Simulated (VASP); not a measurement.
Ti:

```xyz
2
Lattice="2.9500 0.0000 0.0000 -1.4750 2.5548 0.0000 0.0000 0.0000 4.6800" Properties=species:S:1:pos:R:3 pbc="T T T"
Ti    0.0000    1.7032    1.1700
Ti    1.4750    0.8516    3.5100
```

* Program: VASP 6.6.1
* Task: relaxation of cell and atoms
* Functional: PBEsol
* Potentials or basis: VASP PAW PBE potentials, release 64 (Ti_sv)
* Cutoff: 500 eV
* k mesh: 9 × 9 × 5
* Occupations: fermi-dirac, width 0.02 eV
* Spin: no spin polarisation

At the start: pressure -6.1 GPa; volume 17.64 Å³/atom.

**Question.** Where does the relaxation end?

**Answer.** Over 3 steps the energy falls by 19.4 meV/atom and the volume is 16.67 Å³/atom (-5.5 %); space group P6_3/mmc (No. 194, to 0.1 Å) before and after.

Step by step:
```
step  energy change (eV)  largest force (eV/Å)  pressure (GPa)  volume (Å³)
   1              0.0000                0.0000           -6.14        35.27
   2             -0.0151                0.0000            5.56        31.93
   3             -0.0388                0.0000           -0.04        33.35
```

Final structure:
```
CELL_PARAMETERS angstrom
2.89793 0.00000 0.00000
-1.44897 2.50968 0.00000
0.00000 0.00000 4.58485
ATOMIC_POSITIONS crystal
Ti 0.33333 0.66667 0.25000
Ti 0.66667 0.33333 0.75000
```

Caveat: the PAW data sets were made with another functional, which shifts forces and pressure a little.

Cost: the PBEsol cell relaxation behind this (2 atoms in its input) needed 45 s of wall time on one MPI rank of Intel Xeon 8481C. Command: `mpirun -np 1 vasp_std > vasp.out`. The host was shared, so the time is rough.
